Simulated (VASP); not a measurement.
Write the native input for VASP 6.6.1 that does the following.

| Property | Result |
| --- | --- |
| Task | relaxation of cell and atoms |
| Functional | PBE |
| Potentials or basis | VASP PAW PBE potentials, release 64 (Na_pv, Er_3, Br), 4f in core |
| Cutoff | 500 eV |
| k mesh | 8 × 8 × 8 |
| Occupations | gaussian, width 0.1 eV |
| Spin | no spin polarisation |
| Dipole correction | no |
| Further INCAR settings | ALGO = Normal; EDIFF = 1e-07; IBRION = 2; EDIFFG = -0.01; NSW = 100; ISIF = 3 |

The structure of NaErBr4 lies in POSCAR:

```
NaErBr4
1.0
    0.0000000000      4.5604449000      4.5604449000
    4.5604449000      0.0000000000      4.5604449000
    4.5604449000      4.5604449000      0.0000000000
Na Er Br
1 1 4
Direct
    0.7500000000      0.7500000000      0.7500000000
    0.0000000000      0.0000000000      0.0000000000
    0.8731060000      0.3756313300      0.3756313300
    0.3756313300      0.3756313300      0.3756313300
    0.3756313300      0.8731060000      0.3756313300
    0.3756313300      0.3756313300      0.8731060000
```

The cell was generated, and may not be a known phase.

One way to write it, as run:

INCAR

```
ALGO = Normal ; EDIFF = 1E-7
EDIFFG = -0.01 ; ENCUT = 500
GGA = PE ; GGA_COMPAT = F
IBRION = 2 ; ISIF = 3
ISMEAR = 0 ; LASPH = T
LCHARG = F ; LMAXMIX = 6
LREAL = F ; LWAVE = F
NELM = 200 ; NELMIN = 4
NSW = 100 ; PREC = Accurate
SIGMA = 0.1
```

KPOINTS

```
k-points
0
Gamma
  8 8 8
```

Potentials or basis: VASP PAW PBE potentials, release 64 (Na_pv, Er_3, Br), 4f in core.

The run is started by

```console
$ cat potpaw_PBE.64/Na_pv/POTCAR potpaw_PBE.64/Er_3/POTCAR potpaw_PBE.64/Br/POTCAR > POTCAR
$ mpirun -np 1 vasp_std > vasp.out
```

It gave:

| Property | Result |
| --- | --- |
| Relaxed volume | 30.95 Å³/atom |
| Relaxed cell | a = 6.404 Å, b = 6.404 Å, c = 6.404 Å, α = 60.00°, β = 60.00°, γ = 60.00° |
| Space group after relaxing (to 0.1 Å) | F-43m (No. 216) |
| Energy gained by relaxing | 2.0 meV/atom |
| Ionic steps | 6 |
| Pressure after relaxing | 0.0 GPa |
| Band gap on the k mesh | zero (bands 22 and 23 overlap by 0.19 eV) |

Caveat: spin-orbit coupling is left out, which moves the levels of the heavy elements; the 4f electrons are frozen in the core, so they carry no moment and show no levels; the run has no spin polarisation.

Wall time 9.2 min on 1 thread of Intel(R) Xeon(R) Platinum 8488C (Sapphire Rapids) (shared host), peak memory 0.44 GiB.
